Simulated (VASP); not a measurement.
A run of VASP 6.6.1:

File POSCAR:

```
Ti2O
1.0
   -1.4757173909     -2.5560174986      0.0000000000
    1.4757173909     -2.5560174986      0.0000000000
    0.0000000000      0.0000000000     11.6280088048
Ti O
4 2
Direct
    0.3333333333      0.3333333333      0.7323217389
    0.3333333333      0.3333333333      0.3183209857
    0.6666666667      0.6666666667      0.0956797674
    0.6666666667      0.6666666667      0.5096805205
    1.0000000000      0.0000000000      0.2070003766
    1.0000000000      0.0000000000      0.6210011297
```

File INCAR.step1:

```
PREC = Accurate ; ENCUT = 520
ISMEAR = 0 ; SIGMA = 0.15
LREAL = False ; LASPH = True
NELM = 60 ; NBANDS = 39
GGA = PE ; ALGO = Normal
EDIFF = 1E-4 ; LWAVE = True
LCHARG = False
```

INCAR.step2

```
PREC = Accurate ; ENCUT = 520
EDIFF = 1E-7 ; ISMEAR = 0
SIGMA = 0.15 ; LREAL = False
LASPH = True ; NELM = 60
ALGO = Normal ; ISIF = 2
LWAVE = False ; LCHARG = False
METAGGA = R2SCAN ; LMIXTAU = True
NBANDS = 39 ; ISTART = 1
```

Contents of KPOINTS:

```
regular mesh
0
Gamma
  18 18 5
```

Potentials or basis: VASP PAW PBE potentials, release 64 (Ti_sv, O).

Command:

```bash
$ cat potpaw_PBE.64/Ti_sv/POTCAR potpaw_PBE.64/O/POTCAR > POTCAR
$ cp INCAR.step1 INCAR
$ mpirun -np 1 vasp_std > vasp.out
$ cp INCAR.step2 INCAR
$ mpirun -np 1 vasp_std > vasp.out
```

Hardware: 1 thread of Oxide Virtual Turin-like Processor, with other jobs on the host.

Estimate the wall time of this run.

Wall time 59 min on 1 thread of Oxide Virtual Turin-like Processor, with other jobs on the host, peak memory 0.51 GiB. Counts: k points 165.
